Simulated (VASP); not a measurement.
# WSe2 in VASP: single point with PBEsol

Aim: the single point of WSe2 with PBEsol.

All numbers are computed with VASP 6.6.1; they aren't measurements. Logs are shortened: lines on timing, memory, paths and dates and some standing lists are left out, and cuts for length are marked.

## 1. The cell of the first run

The cell holds a slab with vacuum, 3 atoms: a = 3.312 Å, b = 3.312 Å, c = 24.820 Å, α = 90.00°, β = 90.00°, γ = 120.00°.

## 2. Single point, PBEsol

Contents of INCAR:

```
ALGO = Normal ; DIPOL = 0.5 0.5 0.379
EDIFF = 1E-6 ; ENCUT = 400
GGA = PS ; GGA_COMPAT = F
IDIPOL = 3 ; ISIF = 2
ISMEAR = 0 ; LASPH = T
LCHARG = T ; LDIPOL = T
LELF = T ; LREAL = F
LVACPOTAV = T ; LVHAR = T
LWAVE = F ; NBANDS = 20
NELM = 120 ; NELMDL = -8
PREC = Accurate ; SIGMA = 0.04
```

Contents of KPOINTS:

```
k-points
0
Gamma
  12 12 1
```

Contents of POSCAR:

```
WSe2
1.0
    3.3115607902      0.0000000000      0.0000000000
   -1.6557803951      2.8678957705      0.0000000000
    0.0000000000      0.0000000000     24.8200000000
Se W
2 1
Direct
    0.6666666667      0.3333333333      0.3118886649
    0.6666666667      0.3333333333      0.4455591043
    0.3333333333      0.6666666667      0.3786777720
```

Potentials or basis: VASP PAW PBE potentials, release 64 (Se, W_sv).

On the command line:

```sh
$ cat potpaw_PBE.64/Se/POTCAR potpaw_PBE.64/W_sv/POTCAR > POTCAR
$ mpirun -np 1 vasp_std > vasp.out
```

OUTCAR:

```text
EDIFF = 1E-6
   ENCUT = 400
   GGA = PS
   ISIF = 2
   ISMEAR = 0
   LASPH = T
   LREAL = F
   NELM = 120
   NELMDL = -8
   PREC = Accurate

 ion  position               nearest neighbor table
   1  0.667  0.333  0.312-   3 2.53   3 2.53   3 2.53
   2  0.667  0.333  0.446-   3 2.53   3 2.53   3 2.53
   3  0.333  0.667  0.379-   1 2.53   1 2.53   1 2.53   2 2.53   2 2.53   2 2.53

  LATTYP: Found a hexagonal cell.
 ALAT       =     3.3115607902
 C/A-ratio  =     7.4949552711

  Lattice vectors:

 A1 = (   3.3115607902,   0.0000000000,   0.0000000000)
 A2 = (  -1.6557803951,   2.8678957705,   0.0000000000)
 A3 = (   0.0000000000,   0.0000000000,  24.8200000000)

Analysis of symmetry for initial positions (statically):
=====================================================================
 Subroutine PRICEL returns:
 Original cell was already a primitive cell.

 Routine SETGRP: Setting up the symmetry group for a
 hexagonal supercell.

 Subroutine GETGRP returns: Found  6 space group operations
 (whereof  6 operations were pure point group operations)
 out of a pool of 24 trial point group operations.

The static configuration has the point symmetry C_3v.

Analysis of symmetry for dynamics (positions and initial velocities):
=====================================================================
 Subroutine PRICEL returns:
 Original cell was already a primitive cell.

 Routine SETGRP: Setting up the symmetry group for a
 hexagonal supercell.

 Subroutine GETGRP returns: Found  6 space group operations
 (whereof  6 operations were pure point group operations)
 out of a pool of 24 trial point group operations.

The dynamic configuration has the point symmetry C_3v.

 Subroutine INISYM returns: Found  6 space group operations
 (whereof  6 operations are pure point group operations),
 and found     1 'primitive' translations

----------------------------------------------------------------------------------------

                                     Primitive cell

  volume of cell :     235.7208

  direct lattice vectors                    reciprocal lattice vectors
     3.311560790  0.000000000  0.000000000     0.301972412  0.174343853  0.000000000
    -1.655780395  2.867895771  0.000000000     0.000000000  0.348687707  0.000000000
     0.000000000  0.000000000 24.820000000     0.000000000  0.000000000  0.040290089

  length of vectors
     3.311560790  3.311560790 24.820000000     0.348687707  0.348687707  0.040290089

  position of ions in fractional coordinates (direct lattice)
     0.666666667  0.333333333  0.311888665
     0.666666667  0.333333333  0.445559104
     0.333333333  0.666666667  0.378677772

  ion indices of the primitive-cell ions
   primitive index   ion index
                 1           1
                 2           2
                 3           3

----------------------------------------------------------------------------------------

 KPOINTS: k-points

Automatic generation of k-mesh.
 Grid dimensions read from file:
 generate k-points for:   12   12    1

 Generating k-lattice:

  Cartesian coordinates                     Fractional coordinates (reciprocal lattice)
     0.025164368  0.014528654  0.000000000     0.083333333  0.000000000  0.000000000
     0.000000000  0.029057309  0.000000000     0.000000000  0.083333333  0.000000000
     0.000000000  0.000000000  0.040290089     0.000000000  0.000000000  1.000000000

  Length of vectors
     0.029057309  0.029057309  0.040290089

  Shift w.r.t. Gamma in fractional coordinates (k-lattice)
     0.000000000  0.000000000  0.000000000

 Subroutine IBZKPT returns following result:
 ===========================================

 Found     19 irreducible k-points:

 Following reciprocal coordinates:
            Coordinates               Weight
  0.000000  0.000000  0.000000      1.000000
  0.083333  0.000000  0.000000      6.000000
  0.166667  0.000000  0.000000      6.000000
  0.250000  0.000000  0.000000      6.000000
  0.333333  0.000000  0.000000      6.000000
  0.416667  0.000000  0.000000      6.000000
[... 11 lines left out ...]
  0.333333  0.250000  0.000000     12.000000
  0.333333  0.333333  0.000000      2.000000
   k-points           NKPTS =     19   k-points in BZ     NKDIM =     19   number of bands    NBANDS=     20
   number of dos      NEDOS =    301   number of ions     NIONS =      3
   total plane-waves  NPLWV =  93312
   dimension x,y,z NGX =    24 NGY =   24 NGZ =  162
   dimension x,y,z NGXF=    48 NGYF=   48 NGZF=  324
   ions per type =               2   1
   NGX,Y,Z   is equivalent  to a cutoff of  12.05, 12.05, 10.85 a.u.
   NGXF,Y,Z  is equivalent  to a cutoff of  24.10, 24.10, 21.70 a.u.
 SYSTEM =  unknown system
   PREC   = accura    normal or accurate (medium, high low for compatibility)
   ISTART =      0    job   : 0-new  1-cont  2-samecut
   ICHARG =      2    charge: 1-file 2-atom 10-const
   ISPIN  =      1    spin polarized calculation?
   LNONCOLLINEAR =      F non collinear calculations
   LSORBIT =      F    spin-orbit coupling
   LASPH  =      T    aspherical Exc in radial PAW
   ENCUT  =  400.0 eV  29.40 Ry    5.42 a.u.   5.40  5.40 40.48*2*pi/ulx,y,z
   NELM   =    120;   NELMIN=  2; NELMDL= -8     # of ELM steps
   EDIFF  = 0.1E-05   stopping-criterion for ELM
   LREAL  =      F    real-space projection
   EDIFFG = 0.1E-04   stopping-criterion for IOM
   NSW    =      0    number of steps for IOM
   IBRION =     -1    ionic relax: 0-MD 1-quasi-New 2-CG
   NFREE  =      0    steps in history (QN), initial steepest desc. (CG)
   ISIF   =      2    stress and relaxation
   ISYM   =      2    0-nonsym 1-usesym 2-fastsym
   POTIM  = 0.5000    time-step for ionic-motion
   TEBEG  =    0.0;   TEEND  =   0.0 temperature during run
   PSTRESS=    0.0 pullay stress
   NELECT =      26.0000    total number of electrons
   NUPDOWN=      -1.0000    fix difference up-down
   EMIN   =  10.00;   EMAX   =-10.00  energy-range for DOS
   EFERMI =   0.00;   METHOD = LEGACY
   ISMEAR =     0;   SIGMA  =   0.04  broadening in eV -4-tet -1-fermi 0-gaus
   EFERMI_NEDOS =   21; number of points for ismear=-14 and -15
   IALGO  =     38    algorithm
   IMIX   =      4    mixing-type and parameters
     AMIX     =   0.40;   BMIX     =  1.00
     AMIX_MAG =   1.60;   BMIX_MAG =  1.00
  volume/ion in A,a.u.               =      78.57       530.24
  Fermi-wavevector in a.u.,A,eV,Ry     =   0.785115  1.483652  8.386709  0.616406
  Thomas-Fermi vector in A             =   1.889385
   LORBIT       =      0    0 simple, 1 ext, 2 COOP (PROOUT), +10 PAW based schemes
   GGA     = PS    functional components
   LHFCALC =     F    Hartree Fock is set to
   AEXX    =    0.0000 exact exchange contribution
   IVDW    =     0    specifies the selected vdW correction
   LEPSILON=     F    determine dielectric tensor
   LRPA    =     F    only Hartree local field effects (RPA)
 non-spin polarized calculation
 Gauss-broadening in eV      SIGMA  =   0.04
  energy-cutoff  :      400.00
  volume of cell :      235.72
 maximum number of plane-waves:      4365
 NGX is ok and might be reduce to    24
   NGX = 11   NGY = 11   NGZ = 81

 dipolmoment           0.000000      0.000000      0.000003 electrons x Angstroem

 number of electron      25.9999994 magnetization

 dipolmoment           0.000000      0.000000     -0.000108 electrons x Angstroem

 Free energy of the ion-electron system (eV)
  ---------------------------------------------------
  ext. energy  EPLUGINS =         0.00000000
  ---------------------------------------------------
  free energy    TOTEN  =       -23.22236133 eV

  energy without entropy =      -23.22236133  energy(sigma->0) =      -23.22236133

 E-fermi :  -2.1640     XC(G=0):  -3.2267

 val. band max:       -2.3518236021   @ k =   0.3333   0.3333   0.0000
 cond. band min:      -0.8237911719   @ k =   0.3333   0.3333   0.0000
 fundamental gap:      1.5280324303
 Fermi energy:        -2.1640242129

 k-point     1 :       0.0000    0.0000    0.0000
  band No.  band energies     occupation
      1     -76.3365      2.00000
      2     -40.5713      2.00000
      3     -40.4617      2.00000
      4     -40.4617      2.00000
      5     -17.1252      2.00000
      6     -15.8115      2.00000
[... 12 lines left out ...]
     19       2.5546      0.00000
     20       2.8288      0.00000

 k-point     2 :       0.0833    0.0000    0.0000
  band No.  band energies     occupation
      1     -76.3359      2.00000
      2     -40.5684      2.00000
      3     -40.4766      2.00000
      4     -40.4652      2.00000
      5     -17.0221      2.00000
      6     -15.7615      2.00000
[... 12 lines left out ...]
     19       2.6906      0.00000
     20       3.0476      0.00000

 k-point     3 :       0.1667    0.0000    0.0000
  band No.  band energies     occupation
      1     -76.3341      2.00000
      2     -40.5606      2.00000
      3     -40.5171      2.00000
      4     -40.4747      2.00000
      5     -16.7269      2.00000
      6     -15.6186      2.00000
[... 12 lines left out ...]
     19       3.0745      0.00000
     20       3.4982      0.00000

 k-point     4 :       0.2500    0.0000    0.0000
  band No.  band energies     occupation
      1     -76.3318      2.00000
      2     -40.5720      2.00000
      3     -40.5500      2.00000
      4     -40.4876      2.00000
      5     -16.2836      2.00000
      6     -15.4064      2.00000
[... 12 lines left out ...]
     19       3.6711      0.00000
     20       4.0955      0.00000

 k-point     5 :       0.3333    0.0000    0.0000
  band No.  band energies     occupation
      1     -76.3294      2.00000
      2     -40.6263      2.00000
      3     -40.5393      2.00000
      4     -40.5006      2.00000
      5     -15.7757      2.00000
      6     -15.1697      2.00000
[... 12 lines left out ...]
     19       4.2744      0.00000
     20       4.3607      0.00000

 k-point     6 :       0.4167    0.0000    0.0000
  band No.  band energies     occupation
      1     -76.3277      2.00000
      2     -40.6657      2.00000
      3     -40.5315      2.00000
      4     -40.5100      2.00000
      5     -15.3423      2.00000
      6     -14.9762      2.00000
[... 12 lines left out ...]
     19       4.5684      0.00000
     20       4.6724      0.00000

 k-point     7 :       0.5000    0.0000    0.0000
  band No.  band energies     occupation
      1     -76.3270      2.00000
      2     -40.6800      2.00000
      3     -40.5286      2.00000
      4     -40.5135      2.00000
      5     -15.1649      2.00000
      6     -14.9001      2.00000
[... 12 lines left out ...]
     19       4.7344      0.00000
     20       4.8137      0.00000
[... 162 lines left out ...]
 k-point    15 :       0.3333    0.1667    0.0000
  band No.  band energies     occupation
      1     -76.3270      2.00000
      2     -40.6528      2.00000
      3     -40.5415      2.00000
      4     -40.5286      2.00000
      5     -15.1929      2.00000
      6     -14.8943      2.00000
[... 12 lines left out ...]
     19       5.2380      0.00000
     20       5.5004      0.00000

 k-point    16 :       0.4167    0.1667    0.0000
  band No.  band energies     occupation
      1     -76.3265      2.00000
      2     -40.6623      2.00000
      3     -40.5474      2.00000
      4     -40.5261      2.00000
      5     -15.0373      2.00000
      6     -14.8244      2.00000
[... 12 lines left out ...]
     19       5.6487      0.00000
     20       5.9969      0.00000

 k-point    17 :       0.2500    0.2500    0.0000
  band No.  band energies     occupation
      1     -76.3271      2.00000
      2     -40.6399      2.00000
      3     -40.5546      2.00000
      4     -40.5286      2.00000
      5     -15.2020      2.00000
      6     -14.8923      2.00000
[... 12 lines left out ...]
     19       5.0736      0.00000
     20       5.4991      0.00000

 k-point    18 :       0.3333    0.2500    0.0000
  band No.  band energies     occupation
      1     -76.3262      2.00000
      2     -40.6426      2.00000
      3     -40.5764      2.00000
      4     -40.5247      2.00000
      5     -14.9632      2.00000
      6     -14.7789      2.00000
[... 12 lines left out ...]
     19       4.7362      0.00000
     20       6.1052      0.00000

 k-point    19 :       0.3333    0.3333    0.0000
  band No.  band energies     occupation
      1     -76.3259      2.00000
      2     -40.6261      2.00000
      3     -40.6021      2.00000
      4     -40.5233      2.00000
      5     -14.8771      2.00000
      6     -14.7342      2.00000
[... 12 lines left out ...]
     19       4.0618      0.00000
     20       6.3607      0.00000

------------------------ aborting loop because EDIFF is reached ----------------------------------------

  FORCE on cell =-STRESS in cart. coord.  units (eV):
  Direction    XX          YY          ZZ          XY          YZ          ZX
  --------------------------------------------------------------------------------------
  -------------------------------------------------------------------------------------
  Total       -1.0016083     -1.0016083      0.0688500     -0.0000000     -0.0000000      0.0000000
  in kB       -6.8078604     -6.8078604      0.4679684     -0.0000000     -0.0000000      0.0000000
  external PRESSURE =      -4.3825841 kB  Pullay stress =       0.0000000 kB

 VOLUME and BASIS-vectors are now :
 -----------------------------------------------------------------------------
  energy-cutoff  :      400.00
  volume of cell :      235.72
      direct lattice vectors                 reciprocal lattice vectors
     3.311560790  0.000000000  0.000000000     0.301972412  0.174343853  0.000000000
    -1.655780395  2.867895771  0.000000000     0.000000000  0.348687707  0.000000000
     0.000000000  0.000000000 24.820000000     0.000000000  0.000000000  0.040290089

 POSITION                                       TOTAL-FORCE (eV/Angst)
 -----------------------------------------------------------------------------------
      1.65578      0.95597      7.74108         0.000000     -0.000000     -0.045980
      1.65578      0.95597     11.05878         0.000000     -0.000000      0.012381
     -0.00000      1.91193      9.39878        -0.000000      0.000000      0.033600
 -----------------------------------------------------------------------------------
    total drift:                                0.000000     -0.000000      0.000598

  FREE ENERGIE OF THE ION-ELECTRON SYSTEM (eV)
  ---------------------------------------------------
  free  energy   TOTEN  =       -23.2223613348 eV

  energy  without entropy=      -23.2223613348  energy(sigma->0) =      -23.22236133

 vacuum level on the upper side and lower side of the slab         2.840         2.842
```

Wall time 96 s (1 thread of AMD EPYC 7R13 (Zen 3), shared host); peak memory 0.27 GiB.

What came out:

| Item | Value |
| --- | --- |
| Free energy | -23.2224 eV |
| Largest force | 0.046 eV/Å |
| Band gap on the k mesh | 1.53 eV |

Forces in eV/Å, atoms in the order of the input:
```
Se   0.000  0.000 -0.046
Se   0.000  0.000  0.012
W    0.000  0.000  0.034
```

Caveat: the PAW data sets were made with another functional, which shifts forces and pressure a little; spin-orbit coupling is left out, which moves the levels of the heavy elements.
